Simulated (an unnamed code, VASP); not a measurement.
# Ga3As2P: VASP beside the unnamed code

Contents of INCAR:

```
SYSTEM = Ga3As2P
PREC = Accurate ; ENCUT = 520
EDIFF = 1E-6 ; ISMEAR = -1
SIGMA = 0.02 ; LREAL = .False.
LASPH = .True. ; NELM = 80
ALGO = Normal ; ISIF = 2
LWAVE = .False. ; LCHARG = .True.
GGA = PE ; LELF = .True.
LVHAR = .True. ; NBANDS = 36
```

The input KPOINTS:

```
regular mesh
0
Gamma
  12 12 4
  0 0 0
```

File POSCAR:

```
Ga3As2P
1.0
    3.9572755277      0.0000000000      0.0000000000
   -1.9786377639      3.4271011368      0.0000000000
    0.0000000000      0.0000000000      9.6817786341
P As Ga
1 2 3
Direct
    0.0000000000      0.0000000000      0.0001135364
    0.3333333333      0.6666666667      0.3303854677
    0.6666666667      0.3333333333      0.6694581247
    0.3333333333      0.6666666667      0.0770846615
    0.6666666667      0.3333333333      0.4167669734
    0.0000000000      0.0000000000      0.7561912363
```

Input for the unnamed code:

```yaml
crystal:
  lattice:
    - [3.9572755277, 0.0, 0.0]
    - [-1.9786377639, 3.4271011368, 0.0]
    - [0.0, 0.0, 9.6817786341]
  atoms:
    - { symbol: P, position: [0.0, 0.0, 0.0001135364] }
    - { symbol: As, position: [0.3333333333, 0.6666666667, 0.3303854677] }
    - { symbol: As, position: [0.6666666667, 0.3333333333, 0.6694581247] }
    - { symbol: Ga, position: [0.3333333333, 0.6666666667, 0.0770846615] }
    - { symbol: Ga, position: [0.6666666667, 0.3333333333, 0.4167669734] }
    - { symbol: Ga, position: [0.0, 0.0, 0.7561912363] }
kpoints:
  mp_grid: { grid: [12, 12, 4] }
  band_path:
    path:
      - [[0.0, 0.0, 0.0], [0.5, 2.848567242665e-17, 5.761059360104e-19], [0.3333333333333, 0.3333333333333, 3.56495593887e-19], [0.0, 0.0, 0.0], [2.652158485507e-36, 1.070761608301e-36, 0.5], [0.5, 2.845818002494e-17, 0.5], [0.3333333333333, 0.3333333333333, 0.5], [2.652158485507e-36, 1.070761608301e-36, 0.5]]
      - [[0.5, 2.845818002494e-17, 0.5], [0.5, 2.848567242665e-17, 5.761059360104e-19]]
      - [[0.3333333333333, 0.3333333333333, 0.5], [0.3333333333333, 0.3333333333333, 3.56495593887e-19]]
    npoints: 10
hamiltonian:
  xc: pbe
scf:
  occupations: { method: fermi_dirac, width: 0.02 }
  n_extra_bands: 5
output:
  forces: true
  stress: true
  eigenvalues: true
```

Alike in both runs: task single point; functional PBE; k mesh 12 × 12 × 4; occupations fermi-dirac, width 0.02 eV; no spin polarisation.

|  | VASP | unnamed code |
| --- | --- | --- |
| version | VASP 6.6.1 | unnamed code |
| potentials or method | VASP PAW PBE potentials, release 64 (P, As, Ga_d) | plane waves, PAW |
| plane-wave cutoff (eV) | 520 | 420 |
| valence electrons in the cell | 54 | 74 |

The unnamed code gave:

| Item | Value |
| --- | --- |
| gap on the k mesh at the Fermi level (eV) | 0.81 |
| pressure (GPa) | 2.7 |
| traceless stress, the component that is largest in VASP (GPa) | 0.14 |
| rms of the force components (eV/Å) | 0.017 |

Question: Estimate VASP's values.

Answer: gap on the k mesh at the Fermi level (eV): 0.81; pressure (GPa): 2.8; traceless stress, the component that is largest in VASP (GPa): 0.14; rms of the force components (eV/Å): 0.022.

Atom by atom the forces differ by 0.005 eV/Å (rms over components). VASP's potentials hold 54 valence electrons a cell and the unnamed code's 74, so a difference there can come from the potentials and not from the codes.

How long it took:

|  | VASP | unnamed code |
| --- | --- | --- |
| wall time | not given | 19 s |
| run on | 1 core | 4 threads |
| processor | Intel Xeon Platinum 8488C (Sapphire Rapids) | Arm Neoverse V1 |
| launch command | `mpirun -np 1 vasp_std > vasp.out` | `dft run input.yaml --threads 4 --pin off --max-ram 6451MiB --backend cpu --events-out ev --progress --plain --runs-dir out` |

Each run was timed once on a host shared with other jobs, which can slow it. A time includes anything else that the run computed. The unnamed code was a development build. These times show the scale of the cost.
